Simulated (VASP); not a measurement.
# Na7W (Fm-3m) in VASP: further runs, part 2 of 2

VASP 6.6.1. Earlier steps stand in the parts before.

### 3 Single point, PBE

This run uses another cell than the first one, of 28.06 Å³/atom.

Input file INCAR:

```
SYSTEM = Na7W
ALGO     = Fast           ! electronic algorithm
EDIFF    = 1E-7           ! SCF threshold, eV
ENCUT    = 520            ! plane-wave cutoff, eV
GGA      = PE             ! functional
ISIF     = 2              ! what is computed and relaxed
ISMEAR   = 0              ! smearing method
LASPH    = .True.         ! aspherical terms in the spheres
LCHARG   = .False.        ! write CHGCAR
LREAL    = .False.        ! projectors in reciprocal space
LWAVE    = .False.        ! write WAVECAR
NBANDS   = 42             ! bands
NELM     = 60             ! most SCF steps
PREC     = Accurate       ! precision mode
SIGMA    = 0.1            ! smearing width, eV
```

Input file KPOINTS:

```
k-points
0
Gamma
  4 4 4
  0 0 0
```

Input file POSCAR:

```
Na7W
1.0
    0.0000000000      4.8235659768      4.8235659768
    4.8235659768      0.0000000000      4.8235659768
    4.8235659768      4.8235659768      0.0000000000
Na W
7 1
Direct
    0.5000000000      0.5000000000      0.5000000000
    0.5000000000      0.0000000000      0.0000000000
    0.5000000000      0.0000000000      0.5000000000
    0.0000000000      0.5000000000      0.5000000000
    0.0000000000      0.5000000000      0.0000000000
    0.5000000000      0.5000000000      0.0000000000
    0.0000000000      0.0000000000      0.5000000000
    0.0000000000      0.0000000000      0.0000000000
```

Potentials or basis: VASP PAW PBE potentials, release 64 (Na_pv, W_sv).

Run with:

```bash
$ cat potpaw_PBE.64/Na_pv/POTCAR potpaw_PBE.64/W_sv/POTCAR > POTCAR
$ mpirun -np 1 vasp_std > vasp.out
```

OUTCAR:

```text
SYSTEM = Na7W
   EDIFF = 1E-7
   ENCUT = 520
   GGA = PE
   ISIF = 2
   ISMEAR = 0
   LASPH = .True.
   LREAL = .False.
   NELM = 60
   PREC = Accurate

 ion  position               nearest neighbor table
   1  0.500  0.500  0.500-
   2  0.500  0.000  0.000-
   3  0.500  0.000  0.500-
   4  0.000  0.500  0.500-
   5  0.000  0.500  0.000-
   6  0.500  0.500  0.000-
   7  0.000  0.000  0.500-
   8  0.000  0.000  0.000-

  LATTYP: Found a face centered cubic cell.
 ALAT       =     9.6471319536

  Lattice vectors:

 A1 = (   0.0000000000,   4.8235659768,   4.8235659768)
 A2 = (   4.8235659768,   0.0000000000,   4.8235659768)
 A3 = (   4.8235659768,   4.8235659768,   0.0000000000)

Analysis of symmetry for initial positions (statically):
=====================================================================
 Subroutine PRICEL returns:
 Original cell was already a primitive cell.

 Routine SETGRP: Setting up the symmetry group for a
 face centered cubic supercell.

 Subroutine GETGRP returns: Found 48 space group operations
 (whereof 48 operations were pure point group operations)
 out of a pool of 48 trial point group operations.

The static configuration has the point symmetry O_h .

Analysis of symmetry for dynamics (positions and initial velocities):
=====================================================================
 Subroutine PRICEL returns:
 Original cell was already a primitive cell.

 Routine SETGRP: Setting up the symmetry group for a
 face centered cubic supercell.

 Subroutine GETGRP returns: Found 48 space group operations
 (whereof 48 operations were pure point group operations)
 out of a pool of 48 trial point group operations.

[... 115 lines left out ...]
     AMIX_MAG =   1.60;   BMIX_MAG =  1.00
  volume/ion in A,a.u.               =      28.06       189.34
  Fermi-wavevector in a.u.,A,eV,Ry     =   1.071873  2.025547 15.631902  1.148912
  Thomas-Fermi vector in A             =   2.207627
   LORBIT       =      0    0 simple, 1 ext, 2 COOP (PROOUT), +10 PAW based schemes
   GGA     = PE    functional components
   LHFCALC =     F    Hartree Fock is set to
   AEXX    =    0.0000 exact exchange contribution
   IVDW    =     0    specifies the selected vdW correction
   LEPSILON=     F    determine dielectric tensor
   LRPA    =     F    only Hartree local field effects (RPA)
 non-spin polarized calculation
 RMM-DIIS sequential band-by-band and
 Gauss-broadening in eV      SIGMA  =   0.10
  energy-cutoff  :      520.00
  volume of cell :      224.46
 maximum number of plane-waves:      6065
 NGX is ok and might be reduce to    54

 number of electron      62.9999974 magnetization

 Free energy of the ion-electron system (eV)
  ---------------------------------------------------
  ext. energy  EPLUGINS =         0.00000000
  ---------------------------------------------------
  free energy    TOTEN  =       -15.63950910 eV

  energy without entropy =      -15.55798146  energy(sigma->0) =      -15.59874528

 E-fermi :   1.3576     XC(G=0):  -7.6810

 val. band max:        1.3496377737   @ k =   0.5000   0.0000   0.0000
 cond. band min:       1.3612427425   @ k =   0.5000   0.2500   0.0000
 fundamental gap:      0.0116049688
 Fermi energy:         1.3575854899

 k-point     1 :       0.0000    0.0000    0.0000
  band No.  band energies     occupation
      1     -72.3865      2.00000
      2     -36.5460      2.00000
      3     -36.5460      2.00000
      4     -36.5460      2.00000
      5     -23.5553      2.00000
      6     -23.5553      2.00000
[... 349 lines left out ...]
     41       5.6068      0.00000
     42       6.7965      0.00000

------------------------ aborting loop because EDIFF is reached ----------------------------------------

  FORCE on cell =-STRESS in cart. coord.  units (eV):
  Direction    XX          YY          ZZ          XY          YZ          ZX
  --------------------------------------------------------------------------------------
  -------------------------------------------------------------------------------------
  Total        0.4272358      0.4272358      0.4272358     -0.0000000     -0.0000000      0.0000000
  in kB        3.0496051      3.0496051      3.0496051     -0.0000000     -0.0000000      0.0000000
  external PRESSURE =       3.0496051 kB  Pullay stress =       0.0000000 kB

 VOLUME and BASIS-vectors are now :
 -----------------------------------------------------------------------------
  energy-cutoff  :      520.00
  volume of cell :      224.46
      direct lattice vectors                 reciprocal lattice vectors
     0.000000000  4.823565977  4.823565977    -0.103657751  0.103657751  0.103657751
     4.823565977  0.000000000  4.823565977     0.103657751 -0.103657751  0.103657751
     4.823565977  4.823565977  0.000000000     0.103657751  0.103657751 -0.103657751

 POSITION                                       TOTAL-FORCE (eV/Angst)
 -----------------------------------------------------------------------------------
      4.82357      4.82357      4.82357        -0.000000      0.000000      0.000000
      0.00000      2.41178      2.41178         0.000000     -0.000000      0.000000
      2.41178      4.82357      2.41178         0.000000     -0.000000     -0.000000
      4.82357      2.41178      2.41178         0.000000     -0.000000      0.000000
      2.41178      0.00000      2.41178        -0.000000     -0.000000     -0.000000
      2.41178      2.41178      4.82357        -0.000000     -0.000000      0.000000
      2.41178      2.41178      0.00000        -0.000000      0.000000      0.000000
      0.00000      0.00000      0.00000         0.000000      0.000000      0.000000
 -----------------------------------------------------------------------------------
    total drift:                               -0.000000      0.000000     -0.000000

  FREE ENERGIE OF THE ION-ELECTRON SYSTEM (eV)
  ---------------------------------------------------
  free  energy   TOTEN  =       -15.6395091004 eV

  energy  without entropy=      -15.5579814599  energy(sigma->0) =      -15.59874528
```

Run time: 98 s. Hardware: 1 thread of Intel Xeon 8481C, shared host; peak memory 0.41 GiB.

Results:

```
Free energy            : -15.6395 eV
Pressure               : 0.3 GPa
Band gap on the k mesh : zero (an odd number of electrons rules out a gap without spin polarisation)
```

Levels at points of the mesh, in eV from the Fermi level:
```csv
k point,band 27,band 28,band 29,band 30,band 31,band 32,band 33,band 34,band 35,band 36
"(0.00, 0.00, 0.00)",-0.35,-0.35,-0.35,-0.10,-0.10,0.16,0.82,0.82,0.82,1.00
"(0.50, 0.00, 0.00)",-2.33,-0.57,-0.45,-0.45,-0.01,-0.01,0.69,0.69,0.83,1.11
"(0.50, 0.50, 0.00)",-1.91,-1.22,-0.97,-0.38,-0.38,0.02,0.02,0.02,0.82,1.31
```

Caveat: spin-orbit coupling is left out, which moves the levels of the heavy elements.

### 4 Relaxation of cell and atoms, PBE

Input file INCAR:

```
SYSTEM = Na7W
ALGO = Normal
EDIFF = 1E-7
EDIFFG = -0.04
ENCUT = 600
GGA = PE
IBRION = 2
ISIF = 3
ISMEAR = 0
LASPH = .True.
LCHARG = .False.
LREAL = .False.
LWAVE = .False.
NELM = 100
NSW = 90
PREC = Accurate
SIGMA = 0.1
```

KPOINTS is that of step 3.

POSCAR: that of step 3 with these lines changed.

```diff
@@ -2,5 +2,5 @@
 1.0
-    0.0000000000      4.8235659768      4.8235659768
-    4.8235659768      0.0000000000      4.8235659768
-    4.8235659768      4.8235659768      0.0000000000
+    0.0000000000      4.2288120700      4.2288120700
+    4.2288120700      0.0000000000      4.2288120700
+    4.2288120700      4.2288120700      0.0000000000
 Na W
```

Potentials or basis: VASP PAW PBE potentials, release 64 (Na_pv, W_sv).

Run with:

```bash
$ cat potpaw_PBE.64/Na_pv/POTCAR potpaw_PBE.64/W_sv/POTCAR > POTCAR
$ mpirun -np 1 vasp_std > vasp.out
```

OUTCAR:

```text
SYSTEM = Na7W
   EDIFF = 1E-7
   EDIFFG = -0.04
   ENCUT = 600
   GGA = PE
   IBRION = 2
   ISIF = 3
   ISMEAR = 0
   LASPH = .True.
   LREAL = .False.
   NELM = 100
   NSW = 90
   PREC = Accurate

 ion  position               nearest neighbor table
   1  0.500  0.500  0.500-
   2  0.500  0.000  0.000-   8 2.99   8 2.99
   3  0.500  0.000  0.500-   8 2.99   8 2.99
   4  0.000  0.500  0.500-   8 2.99   8 2.99
   5  0.000  0.500  0.000-   8 2.99   8 2.99
   6  0.500  0.500  0.000-   8 2.99   8 2.99
   7  0.000  0.000  0.500-   8 2.99   8 2.99
   8  0.000  0.000  0.000-   2 2.99   5 2.99   7 2.99   3 2.99   4 2.99   7 2.99   4 2.99   5 2.99
                             6 2.99   2 2.99   3 2.99   6 2.99

  LATTYP: Found a face centered cubic cell.
 ALAT       =     8.4576241400

[... 183 lines left out ...]
  -------------------------------------------------------------------------------------
  Total       13.5880569     13.5880569     13.5880569     -0.0000000      0.0000000     -0.0000000
  in kB      143.9404276    143.9404276    143.9404276     -0.0000000      0.0000000     -0.0000000
  external PRESSURE =     143.9404276 kB  Pullay stress =       0.0000000 kB
[... 113 lines left out ...]
--------------------------------------- Ionic step        4  -------------------------------------------

 number of electron      62.9999987 magnetization

 Free energy of the ion-electron system (eV)
  ---------------------------------------------------
  ext. energy  EPLUGINS =         0.00000000
  ---------------------------------------------------
  free energy    TOTEN  =       -15.62578571 eV

  energy without entropy =      -15.54410364  energy(sigma->0) =      -15.58494468

 E-fermi :   1.3423     XC(G=0):  -7.6694

 val. band max:        1.3343423640   @ k =   0.5000   0.0000   0.0000
 cond. band min:       1.3458532743   @ k =   0.5000   0.2500   0.0000
 fundamental gap:      0.0115109103
 Fermi energy:         1.3422657482

 k-point     1 :       0.0000    0.0000    0.0000
  band No.  band energies     occupation
      1     -72.4064      2.00000
      2     -36.5652      2.00000
      3     -36.5652      2.00000
      4     -36.5652      2.00000
      5     -23.5708      2.00000
      6     -23.5708      2.00000
[... 344 lines left out ...]
  FREE ENERGIE OF THE ION-ELECTRON SYSTEM (eV)
  ---------------------------------------------------
  free  energy   TOTEN  =       -15.6257857139 eV

  energy  without entropy=      -15.5441036388  energy(sigma->0) =      -15.58494468

 reached required accuracy - stopping structural energy minimisation
```

OSZICAR:

```text
N       E                     dE             d eps       ncg     rms          rms(c)
DAV:   1     0.742628228510E+03    0.74263E+03   -0.36524E+04   592   0.228E+03
DAV:   2     0.420160871999E+02   -0.70061E+03   -0.69212E+03   592   0.631E+02
DAV:   3    -0.101697546817E+02   -0.52186E+02   -0.49499E+02   689   0.185E+02
[... 58 lines left out ...]
DAV:   7    -0.156257803588E+02    0.10741E-02   -0.34910E-03   660   0.323E-01    0.167E-02
DAV:   8    -0.156257864865E+02   -0.61277E-05   -0.10920E-04   710   0.643E-02    0.116E-02
DAV:   9    -0.156257856073E+02    0.87919E-06   -0.14535E-05   722   0.160E-02    0.409E-03
DAV:  10    -0.156257857463E+02   -0.13897E-06   -0.72489E-07   511   0.511E-03    0.132E-03
DAV:  11    -0.156257857139E+02    0.32339E-07   -0.15243E-07   460   0.249E-03
   4 F= -.15625786E+02 E0= -.15584945E+02  d E =-.245016E+01
```

Wall time 3.2 min (1 thread of Intel Xeon 8481C, shared host); peak memory 0.36 GiB.

What came out:

- Free energy: -15.6258 eV
- Relaxed volume: 28.16 Å³/atom
- Relaxed cell: a = 6.830 Å, b = 6.830 Å, c = 6.830 Å, α = 60.00°, β = 60.00°, γ = 60.00°
- Space group after relaxing (to 0.1 Å): Fm-3m (No. 225)
- Energy gained by relaxing: 306.3 meV/atom
- Ionic steps: 4
- Pressure after relaxing: 0.2 GPa
- Band gap on the k mesh: zero (an odd number of electrons rules out a gap without spin polarisation)

Step by step:
```csv
step,energy change (eV),largest force (eV/Å),pressure (GPa),volume (Å³)
1,0.0000,0.0000,14.39,151.25
2,-2.0759,0.0000,3.84,191.56
3,-2.4114,0.0000,1.04,214.67
4,-2.4502,0.0000,0.16,225.28
```

Final structure:
```cif
data_structure
_symmetry_space_group_name_H-M 'P 1'
_symmetry_Int_Tables_number 1
_cell_length_a 6.8299
_cell_length_b 6.8299
_cell_length_c 6.8299
_cell_angle_alpha 60.000
_cell_angle_beta 60.000
_cell_angle_gamma 60.000
_cell_volume 225.28
loop_
_atom_site_label
_atom_site_type_symbol
_atom_site_fract_x
_atom_site_fract_y
_atom_site_fract_z
_atom_site_occupancy
Na1 Na 0.50000 0.50000 0.50000 1
Na2 Na 0.50000 0.00000 0.00000 1
Na3 Na 0.50000 0.00000 0.50000 1
Na4 Na 0.00000 0.50000 0.50000 1
Na5 Na 0.00000 0.50000 0.00000 1
Na6 Na 0.50000 0.50000 0.00000 1
Na7 Na 0.00000 0.00000 0.50000 1
W1 W 0.00000 0.00000 0.00000 1
```

Caveat: the volume moved by over 15 % at a fixed basis, so the end points are rough; spin-orbit coupling is left out, which moves the levels of the heavy elements.

### 5 Single point, PBE

This run uses another cell than the first one, of 28.65 Å³/atom.

Input file INCAR:

```
SYSTEM = Na7W
PREC     = Accurate       ! precision mode
ENCUT    = 520            ! plane-wave cutoff, eV
EDIFF    = 1E-6           ! SCF threshold, eV
ISMEAR   = 0              ! smearing method
SIGMA    = 0.1            ! smearing width, eV
LREAL    = .False.        ! projectors in reciprocal space
LASPH    = .True.         ! aspherical terms in the spheres
NELM     = 100            ! most SCF steps
ALGO     = Fast           ! electronic algorithm
ISIF     = 2              ! what is computed and relaxed
LWAVE    = .False.        ! write WAVECAR
LCHARG   = .False.        ! write CHGCAR
GGA      = PE             ! functional
NBANDS   = 42             ! bands
```

Input file KPOINTS:

```
regular mesh
0
Gamma
  8 8 8
  0 0 0
```

POSCAR: that of step 4 with these lines changed.

```diff
@@ -2,5 +2,5 @@
 1.0
-    0.0000000000      4.2288120700      4.2288120700
-    4.2288120700      0.0000000000      4.2288120700
-    4.2288120700      4.2288120700      0.0000000000
+    0.0000000000      4.8570746443      4.8570746443
+    4.8570746443      0.0000000000      4.8570746443
+    4.8570746443      4.8570746443      0.0000000000
 Na W
```

Run with:

```bash
$ cat potpaw_PBE.64/Na_pv/POTCAR potpaw_PBE.64/W_sv/POTCAR > POTCAR
$ mpirun -np 1 vasp_std > vasp.out
```

Run time: 5.1 min. Hardware: 1 thread of Intel Xeon 8481C, shared host; peak memory 0.53 GiB.

It converged, with:

```yaml
Free_energy: -15.6418 eV
Pressure: 0.0 GPa
Band_gap_on_the_k_mesh: zero (an odd number of electrons rules out a gap without spin polarisation)
```

Levels at points of the mesh, in eV from the Fermi level:
```
           k point  band 29  band 30  band 31  band 32  band 33  band 34  band 35  band 36
(0.00, 0.00, 0.00)    -0.35    -0.10    -0.10     0.13     0.81     0.81     0.81     1.00
(0.50, 0.00, 0.00)    -0.44    -0.44    -0.01    -0.01     0.68     0.68     0.82     1.08
(0.50, 0.50, 0.00)    -0.95    -0.37    -0.37     0.01     0.01     0.02     0.79     1.28
```

Caveat: spin-orbit coupling is left out, which moves the levels of the heavy elements.

### 6 Summary

```csv
task,cell,k mesh,cutoff (eV),gap on the mesh (eV),pressure (GPa)
single point,"a = 5.980 Å, angles 60.0°, 8 atoms",4 × 4 × 4,520,none,14.4
single point,"a = 6.822 Å, angles 60.0°, 8 atoms",4 × 4 × 4,520,none,0.3
relaxation of cell and atoms,"relaxed from a = 5.980 Å, angles 60.0°, 8 atoms",4 × 4 × 4,600,none,0.2
single point,"a = 6.869 Å, angles 60.0°, 8 atoms",8 × 8 × 8,520,none,0.0
```

Alike in all rows: level PBE; potentials or basis VASP PAW PBE potentials, release 64 (Na_pv, W_sv); no spin polarisation; smearing gaussian 0.1 eV.

Caveats: spin-orbit coupling is left out, which moves the levels of the heavy elements; the cell stands under pressure (at least some runs); the volume moved by over 15 % at a fixed basis, so the end points are rough (at least some runs).

Total energies depend on the potentials used, so only differences within one code and one set of settings carry meaning.

The gap in the log of VASP goes by the Fermi energy; the results here count the filled bands.